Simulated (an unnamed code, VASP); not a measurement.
**One calculation of BaAlC3N3, two programs**

```
CELL_PARAMETERS angstrom
0.00000 5.11694 5.11694
5.11694 0.00000 5.11694
5.11694 5.11694 0.00000
ATOMIC_POSITIONS crystal
Ba 0.25000 0.25000 0.25000
Ba 0.75000 0.75000 0.75000
Al 0.00000 0.00000 0.00000
Al 0.50000 0.50000 0.50000
C 0.80459 0.19541 0.19541
C 0.19541 0.80459 0.19541
C 0.19541 0.19541 0.80459
C 0.19541 0.80459 0.80459
C 0.80459 0.19541 0.80459
C 0.80459 0.80459 0.19541
N 0.68689 0.31311 0.31311
N 0.31311 0.68689 0.31311
N 0.31311 0.31311 0.68689
N 0.31311 0.68689 0.68689
N 0.68689 0.31311 0.68689
N 0.68689 0.68689 0.31311
```

Alike in both runs: functional PBE; k mesh 6 × 6 × 6; occupations gaussian, width 0.1 eV; no spin polarisation.

The unnamed code relaxed the structure, and its values are those at the end. VASP's run is a single point on that final structure, the one shown.

```csv
,VASP,unnamed code
version,VASP 6.6.1,unnamed code
potentials or method,"VASP PAW PBE potentials, release 64 (Ba_sv, Al, C, N)","scalar-relativistic, plane waves, PAW"
plane-wave cutoff (eV),520,420
valence electrons in the cell,80,80
```

```csv
,VASP,unnamed code,unnamed code less VASP
gap on the k mesh at the Fermi level (eV),none,none,-
pressure (GPa),0.3,0.0,-0.33
rms of the force components (eV/Å),0.123,0.002,-0.1214
```

A gap of «none» marks a metal or a gap that the smearing closes. The functional is the same, so the differences come from potentials, cutoffs and numerics.

Neither program's run includes spin-orbit coupling. Noted on VASP's run: the standard files for N, O and F lose accuracy on very short bonds.

How long it took:

|  | unnamed code | VASP |
| --- | --- | --- |
| wall time | 22 s | not given |
| run on | 1 thread | 1 core |
| processor | AMD EPYC 9R45 (Zen 5) | virtual AMD Turin |
| launch command | `dft run input.yaml --threads 1 --pin off --max-ram 2560MiB --backend cpu --events-out ev --progress --plain --runs-dir out` | `mpirun -np 1 vasp_std > vasp.out` |

Each time is that of a single run on a shared host, so it is rough. The unnamed code's time covers its whole relaxation, of 4 steps. The unnamed code was a development build. These times show the scale of the cost.
